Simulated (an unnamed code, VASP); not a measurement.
# SnSe2 in VASP and in the unnamed code

INCAR

```
ALGO = Normal
EDIFF = 1E-7
EDIFFG = -0.01
ENCUT = 600
GGA = PE
IBRION = 2
ISIF = 3
ISMEAR = 0
IVDW = 12
LASPH = T
LCHARG = F
LREAL = F
LWAVE = F
NELM = 100
NSW = 100
PREC = Accurate
SIGMA = 0.03
```

Contents of KPOINTS:

```
k-points
0
Gamma
  6 6 2
```

POSCAR

```
SnSe2
1.0
    3.6812771897     -0.0851402782      0.0061656630
   -1.9143722387      3.4591339056      0.0281120928
    0.0193098317      0.1128111455     12.1852154492
Sn Se
2 4
Direct
    0.0050390267      0.0013663117     -0.0000261130
    0.0031097858      0.0010860511      0.5010289021
    0.3293111789      0.6636554535      0.1320525527
    0.3355387718      0.6745931740      0.6320547911
    0.6639699936      0.3292160854      0.3674168347
    0.6630312432      0.3300829243      0.8674730324
```

Input for the unnamed code:

```yaml
crystal:
  lattice:
    - [3.6812771908, -0.0851402782, 0.006165663]
    - [-1.9143722392, 3.4591339066, 0.0281120928]
    - [0.0193098317, 0.1128111457, 12.1852154699]
  atoms:
    - { symbol: Sn, position: [0.0050390267, 0.0013663117, -2.6113e-05] }
    - { symbol: Sn, position: [0.0031097858, 0.0010860511, 0.5010289021] }
    - { symbol: Se, position: [0.3293111789, 0.6636554535, 0.1320525524] }
    - { symbol: Se, position: [0.3355387718, 0.674593174, 0.6320547909] }
    - { symbol: Se, position: [0.6639699936, 0.3292160854, 0.367416835] }
    - { symbol: Se, position: [0.6630312432, 0.3300829243, 0.8674730327] }
basis:
  ecutwfc: 420
kpoints:
  mp_grid: { grid: [6, 6, 2] }
hamiltonian:
  xc: pbe
  dispersion: d3bj
scf:
  occupations: { method: gaussian, width: 0.03 }
output:
  forces: true
  stress: true
  eigenvalues: true
relax:
  adjacent_minimum: "off"
  f_tol: 0.01
  max_steps: 80
  cell: { stress_tol: 0.1 }
```

Change from the starting cell: cell sheared at random, sigma 0.03, atoms nudged by 0.01 Å; relaxed back.

Alike in both runs: task relaxation of cell and atoms; functional PBE; dispersion D3(BJ); k mesh 6 × 6 × 2; occupations gaussian, width 0.03 eV; no spin polarisation.

```csv
,VASP,unnamed code
version,VASP 6.6.1,unnamed code
potentials or method,"VASP PAW PBE potentials, release 64 (Sn_d, Se)","scalar-relativistic, plane waves, PAW"
plane-wave cutoff (eV),600,420
valence electrons in the cell,52,92
```

|  | VASP | unnamed code | unnamed code less VASP |
| --- | --- | --- | --- |
| gap on the k mesh at the Fermi level, each at its own relaxed structure (eV) | 0.62 | 0.62 | +0.001 |
| relaxed volume (Å³/atom) | 25.64 | 25.57 | -0.068 |
| relaxed length of the cell vector where the two differ most in proportion (Å) | 12.017 | 11.990 | -0.0271 |

VASP's potentials hold 52 valence electrons a cell and the unnamed code's 92, so a difference there can come from the potentials and not from the codes.

How long it took:

- unnamed code: 179 s of wall time on 2 threads of an Arm Neoverse N1, started by `dft run input.yaml --threads 2 --pin off --max-ram 5120MiB --backend cpu --events-out ev --progress --plain --runs-dir out`.

Each run was timed once on a host shared with other jobs, which can slow it. The unnamed code's time covers its whole relaxation, of 6 steps. The unnamed code was a development build.
